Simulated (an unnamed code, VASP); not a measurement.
# Two plane-wave programs on Zr2Si4GePd

File INCAR:

```
PREC = Accurate ; ENCUT = 500
EDIFF = 1E-6 ; ISMEAR = 0
SIGMA = 0.1 ; LREAL = F
LASPH = T ; NELM = 120
ALGO = Normal ; ISIF = 2
LWAVE = F ; LCHARG = T
GGA = PE ; LELF = T
LVHAR = T ; NBANDS = 42
GGA_COMPAT = F
```

The input KPOINTS:

```
regular mesh
0
Gamma
  4 4 4
```

POSCAR

```
Zr2Si4GePd
1.0
    4.8676046203      0.0000000000      0.0000000000
    0.0000000000      4.8676046203      0.0000000000
    0.0000000000      0.0000000000      5.6357396546
Zr Si Ge Pd
2 4 1 1
Direct
    0.5000000000      0.5000000000      0.5000000000
    0.0000000000      0.0000000000      0.5000000000
    0.0000000000      0.5000000000      0.2196099277
    0.5000000000      0.0000000000      0.2196099277
    0.0000000000      0.5000000000      0.7803900723
    0.5000000000      0.0000000000      0.7803900723
    0.5000000000      0.5000000000      0.0000000000
    0.0000000000      0.0000000000      0.0000000000
```

Input for the unnamed code:

```yaml
crystal:
  lattice:
    - [4.8676046203, 0.0, 0.0]
    - [0.0, 4.8676046203, 0.0]
    - [0.0, 0.0, 5.6357396546]
  atoms:
    - { symbol: Zr, position: [0.5, 0.5, 0.5] }
    - { symbol: Zr, position: [0.0, 0.0, 0.5] }
    - { symbol: Si, position: [0.0, 0.5, 0.2196099277] }
    - { symbol: Si, position: [0.5, 0.0, 0.2196099277] }
    - { symbol: Si, position: [0.0, 0.5, 0.7803900723] }
    - { symbol: Si, position: [0.5, 0.0, 0.7803900723] }
    - { symbol: Ge, position: [0.5, 0.5, 0.0] }
    - { symbol: Pd, position: [0.0, 0.0, 0.0] }
basis:
  ecutwfc: 420
kpoints:
  mp_grid: { grid: [4, 4, 4] }
hamiltonian:
  xc: pbe
scf:
  occupations: { method: gaussian, width: 0.1 }
  lower_state_search: "off"
output:
  forces: true
  stress: true
  eigenvalues: true
```

Alike in both runs: task single point; functional PBE; k mesh 4 × 4 × 4; occupations gaussian, width 0.1 eV; no spin polarisation.

```csv
,VASP,unnamed code
version,VASP 6.6.1,unnamed code
potentials or method,"VASP PAW PBE potentials, release 64 (Zr_sv, Si, Ge_d, Pd)","scalar-relativistic, plane waves, PAW"
plane-wave cutoff (eV),500,420
valence electrons in the cell,64,72
```

```tsv
	VASP	unnamed code	unnamed code less VASP
gap on the k mesh at the Fermi level (eV)	none	none	-
pressure (GPa)	0.2	0.2	0.00
traceless stress, the component that is largest in VASP (GPa)	0.36	0.35	-0.014
rms of the force components (eV/Å)	0.072	0.068	-0.0040
```

Atom by atom the forces differ by 0.004 eV/Å (rms over components). A gap of «none» marks a metal or a gap that the smearing closes. VASP's potentials hold 64 valence electrons a cell and the unnamed code's 72, so a difference there can come from the potentials and not from the codes.

Run times:

- unnamed code: 5 s of wall time on 1 thread of an Intel Xeon Platinum 8488C (Sapphire Rapids), started by `dft run input.yaml --threads 1 --pin off --max-ram 2560MiB --backend cpu --events-out ev --progress --plain --runs-dir out`.

Each run was timed once on a host shared with other jobs, which can slow it. A time includes anything else that the run computed. The unnamed code was a development build. These times show the scale of the cost.
